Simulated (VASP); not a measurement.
# BeS (R3m) in VASP: a series of runs, part 2 of 2

VASP 6.6.1. The steps go on from the part before.

## 3. Single point, PBE (epitaxial 111 strain -2.0%)

File INCAR:

```
ALGO     = Normal         # electronic algorithm
EDIFF    = 1E-6           # SCF threshold, eV
ENCUT    = 520            # plane-wave cutoff, eV
GGA      = PE             # functional
ISIF     = 2              # what is computed and relaxed
ISMEAR   = -1             # smearing method
LASPH    = True           # aspherical terms in the spheres
LCHARG   = True           # write CHGCAR
LELF     = True           # ELF
LREAL    = False          # projectors in reciprocal space
LVHAR    = True         
LWAVE    = False          # write WAVECAR
NBANDS   = 11             # bands
NELM     = 100            # most SCF steps
PREC     = Accurate       # precision mode
SIGMA    = 0.02           # smearing width, eV
```

File KPOINTS:

```
k-points
0
Gamma
  10 10 10
```

File POSCAR:

```
BeS
1.0
    0.0446385430      2.4302586488      2.4302586488
    2.4302586488      0.0446385430      2.4302586488
    2.4302586488      2.4302586488      0.0446385430
Be S
1 1
Direct
    0.0009896310      0.0009896310      0.0009896310
    0.2490103690      0.2490103690      0.2490103690
```

Potentials or basis: VASP PAW PBE potentials, release 64 (Be, S).

Command:

```sh
$ cat potpaw_PBE.64/Be/POTCAR potpaw_PBE.64/S/POTCAR > POTCAR
$ mpirun -np 1 vasp_std > vasp.out
```

OUTCAR:

```text
EDIFF = 1E-6
   ENCUT = 520
   GGA = PE
   ISIF = 2
   ISMEAR = -1
   LASPH = True
   LREAL = False
   NELM = 100
   PREC = Accurate

 ion  position               nearest neighbor table
   1  0.001  0.001  0.001-   2 2.08   2 2.08   2 2.08   2 2.11
   2  0.249  0.249  0.249-   1 2.08   1 2.08   1 2.08   1 2.11

  LATTYP: Found a trigonal (rhomboedric) cell.
 ALAT       =     3.4371946118
 COS(alpha) =     0.5182803879

  Lattice vectors:

 A1 = (   0.0446385430,   2.4302586488,   2.4302586488)
 A2 = (   2.4302586488,   0.0446385430,   2.4302586488)
 A3 = (   2.4302586488,   2.4302586488,   0.0446385430)

Analysis of symmetry for initial positions (statically):
=====================================================================
 Subroutine PRICEL returns:
 Original cell was already a primitive cell.

 Routine SETGRP: Setting up the symmetry group for a
 trigonal (rhombohedral) supercell.

 Subroutine GETGRP returns: Found  6 space group operations
 (whereof  6 operations were pure point group operations)
 out of a pool of 12 trial point group operations.

The static configuration has the point symmetry C_3v.

Analysis of symmetry for dynamics (positions and initial velocities):
=====================================================================
 Subroutine PRICEL returns:
 Original cell was already a primitive cell.

 Routine SETGRP: Setting up the symmetry group for a
 trigonal (rhombohedral) supercell.

 Subroutine GETGRP returns: Found  6 space group operations
 (whereof  6 operations were pure point group operations)
 out of a pool of 12 trial point group operations.

The dynamic configuration has the point symmetry C_3v.

 Subroutine INISYM returns: Found  6 space group operations
 (whereof  6 operations are pure point group operations),
 and found     1 'primitive' translations

----------------------------------------------------------------------------------------

                                     Primitive cell

  volume of cell :      27.9161
[... 106 lines left out ...]
   IALGO  =     38    algorithm
   IMIX   =      4    mixing-type and parameters
     AMIX     =   0.40;   BMIX     =  1.00
     AMIX_MAG =   1.60;   BMIX_MAG =  1.00
  volume/ion in A,a.u.               =      13.96        94.19
  Fermi-wavevector in a.u.,A,eV,Ry     =   1.079327  2.039632 15.850062  1.164947
  Thomas-Fermi vector in A             =   2.215289
   LORBIT       =      0    0 simple, 1 ext, 2 COOP (PROOUT), +10 PAW based schemes
   GGA     = PE    functional components
[... 5 lines left out ...]
 non-spin polarized calculation
  energy-cutoff  :      520.00
  volume of cell :       27.92
 maximum number of plane-waves:       773
 NGX is ok and might be reduce to    28
   NGX = 13   NGY = 13   NGZ = 13

 number of electron       8.0000000 magnetization

 Free energy of the ion-electron system (eV)
  ---------------------------------------------------
  ext. energy  EPLUGINS =         0.00000000
  ---------------------------------------------------
  free energy    TOTEN  =        -9.99322427 eV

  energy without entropy =       -9.99322427  energy(sigma->0) =       -9.99322427

 E-fermi :   4.9368     XC(G=0):  -9.8201

 val. band max:        4.4775096459   @ k =   0.0000   0.0000   0.0000
 cond. band min:       7.4505355791   @ k =   0.5000   0.5000   0.0000
 fundamental gap:      2.9730259333
 Fermi energy:         4.9368146459

 k-point     1 :       0.0000    0.0000    0.0000
  band No.  band energies     occupation
      1      -9.4396      2.00000
      2       4.2497      2.00000
      3       4.4775      2.00000
      4       4.4775      2.00000
      5       9.7048      0.00000
      6      10.1860      0.00000
      7      10.1860      0.00000
      8      10.5865      0.00000
      9      17.2618      0.00000
     10      17.2618      0.00000
     11      19.4475      0.00000
[... 309 lines left out ...]
 k-point    24 :       0.4000    0.3000   -0.0000
  band No.  band energies     occupation
      1      -7.7848      2.00000
      2       0.1730      2.00000
      3       1.9624      2.00000
      4       2.0359      2.00000
      5       8.3998      0.00000
      6      10.3184      0.00000
      7      14.5839      0.00000
      8      14.8262      0.00000
      9      18.3969      0.00000
     10      19.8388      0.00000
     11      21.3975      0.00000

 [... further k-points ...]
[... 5 lines left out ...]
  --------------------------------------------------------------------------------------
  -------------------------------------------------------------------------------------
  Total        0.6594222      0.6594222      0.6594222     -0.2866198     -0.2866198     -0.2866198
  in kB       37.8458914     37.8458914     37.8458914    -16.4498272    -16.4498272    -16.4498272
  external PRESSURE =      37.8458914 kB  Pullay stress =       0.0000000 kB

 VOLUME and BASIS-vectors are now :
 -----------------------------------------------------------------------------
  energy-cutoff  :      520.00
  volume of cell :       27.92
      direct lattice vectors                 reciprocal lattice vectors
     0.044638543  2.430258649  2.430258649    -0.211496443  0.207681782  0.207681782
     2.430258649  0.044638543  2.430258649     0.207681782 -0.211496443  0.207681782
     2.430258649  2.430258649  0.044638543     0.207681782  0.207681782 -0.211496443

 POSITION                                       TOTAL-FORCE (eV/Angst)
 -----------------------------------------------------------------------------------
      0.00485      0.00485      0.00485         0.003944      0.003944      0.003944
      1.22143      1.22143      1.22143        -0.003944     -0.003944     -0.003944
 -----------------------------------------------------------------------------------
    total drift:                               -0.000035     -0.000035     -0.000035

  FREE ENERGIE OF THE ION-ELECTRON SYSTEM (eV)
  ---------------------------------------------------
  free  energy   TOTEN  =        -9.9932242699 eV

  energy  without entropy=       -9.9932242699  energy(sigma->0) =       -9.99322427
```

OSZICAR:

```text
N       E                     dE             d eps       ncg     rms          rms(c)
DAV:   1     0.203763596047E+02    0.20376E+02   -0.38643E+03  2560   0.620E+02
DAV:   2    -0.899306949916E+01   -0.29369E+02   -0.27900E+02  3373   0.117E+02
DAV:   3    -0.101747330866E+02   -0.11817E+01   -0.11793E+01  3375   0.232E+01
DAV:   4    -0.101815449509E+02   -0.68119E-02   -0.68106E-02  3142   0.201E+00
DAV:   5    -0.101815983054E+02   -0.53355E-04   -0.53354E-04  3326   0.174E-01    0.585E+00
DAV:   6    -0.100370573793E+02    0.14454E+00   -0.11630E-01  3012   0.167E+00    0.397E+00
DAV:   7    -0.999198885754E+01    0.45069E-01   -0.12935E-01  3234   0.190E+00    0.983E-01
DAV:   8    -0.999310637690E+01   -0.11175E-02   -0.68592E-03  3213   0.442E-01    0.157E-01
DAV:   9    -0.999318344193E+01   -0.77065E-04   -0.51140E-04  3146   0.144E-01    0.291E-02
DAV:  10    -0.999321438789E+01   -0.30946E-04   -0.51226E-05  3105   0.410E-02    0.112E-02
DAV:  11    -0.999322403354E+01   -0.96456E-05   -0.15287E-05  3010   0.228E-02    0.760E-03
DAV:  12    -0.999322426992E+01   -0.23637E-06   -0.29314E-07  2708   0.394E-03
   1 F= -.99932243E+01 E0= -.99932243E+01  d E =-.205651E-12
```

Wall time 36 s (1 thread of Intel Xeon 6975P-C, shared host); peak memory 0.17 GiB.

Results:

- Free energy: -9.9932 eV
- Pressure: 3.8 GPa
- Largest force: 0.007 eV/Å
- Band gap on the k mesh: 2.97 eV, indirect (least direct gap 5.23 eV)

Forces in eV/Å, atoms in the order of the input:
```
Be   0.004  0.004  0.004
S   -0.004 -0.004 -0.004
```

Stress tensor (GPa, compression positive):
```
 3.78 -1.64 -1.64
-1.64  3.78 -1.64
-1.64 -1.64  3.78
```

Caveat: the cell differs from its parent crystal (epitaxial 111 strain -2.0%). A k mesh can miss the band edges.

## 4. Single point, PBE (epitaxial 111 strain -1.0%)

File INCAR:

```
PREC = Accurate
ENCUT = 520
EDIFF = 1E-6
ISMEAR = -1
SIGMA = 0.02
LREAL = F
LASPH = T
NELM = 100
ALGO = Normal
ISIF = 2
LWAVE = F
LCHARG = F
GGA = PE
NBANDS = 11
```

File KPOINTS:

```
regular mesh
0
Gamma
  10 10 10
```

File POSCAR:

```
BeS
1.0
    0.0220824410      2.4320456090      2.4320456090
    2.4320456090      0.0220824410      2.4320456090
    2.4320456090      2.4320456090      0.0220824410
Be S
1 1
Direct
    0.0004606679      0.0004606679      0.0004606679
    0.2495393321      0.2495393321      0.2495393321
```

Command:

```sh
$ cat potpaw_PBE.64/Be/POTCAR potpaw_PBE.64/S/POTCAR > POTCAR
$ mpirun -np 1 vasp_std > vasp.out
```

Run time: 32 s. Hardware: 1 thread of Intel Xeon 6975P-C, shared host; peak memory 0.17 GiB.

Results (log left out):

| Item | Value |
| --- | --- |
| Free energy | -10.0076 eV |
| Pressure | 2.1 GPa |
| Largest force | 0.005 eV/Å |
| Band gap on the k mesh | 3.06 eV, indirect (least direct gap 5.46 eV) |

Forces in eV/Å, atoms in the order of the input:
```
Be   0.003  0.003  0.003
S   -0.003 -0.003 -0.003
```

Stress tensor (GPa, compression positive):
```
 2.06 -0.79 -0.79
-0.79  2.06 -0.79
-0.79 -0.79  2.06
```

Levels at points of the mesh, in eV from the valence-band top:
```tsv
k point	band 2	band 3	band 4	band 5	band 6	band 7
(0.00, 0.00, 0.00)	-0.10	0.00	0.00	5.46	5.69	5.69
(0.50, 0.00, 0.00)	-5.85	-1.12	-1.08	5.42	6.46	6.55
(0.50, 0.50, 0.00)	-5.08	-2.75	-2.63	3.06	4.88	12.76
(0.50, 0.50, 0.50)	-5.87	-1.00	-1.00	5.57	6.60	6.60
```

Caveat: the cell differs from its parent crystal (epitaxial 111 strain -1.0%). A k mesh can miss the band edges.

## 5. The runs side by side

| cell | gap on the mesh (eV) | pressure (GPa) | largest force (eV/Å) |
| --- | --- | --- | --- |
| a = 3.435 Å, angles 58.2°, 2 atoms | 2.87 | 5.6 | 0.02 |
| a = 3.437 Å, angles 58.8°, 2 atoms | 2.97 | 3.8 | 0.01 |
| a = 3.440 Å, angles 59.4°, 2 atoms | 3.06 | 2.1 | - |

Alike in all rows: task single point; level PBE; potentials or basis VASP PAW PBE potentials, release 64 (Be, S); no spin polarisation; k mesh 10 × 10 × 10; cutoff (eV) 520; smearing fermi-dirac 0.02 eV.

Total energies depend on the potentials used, so only differences within one code and one set of settings carry meaning.
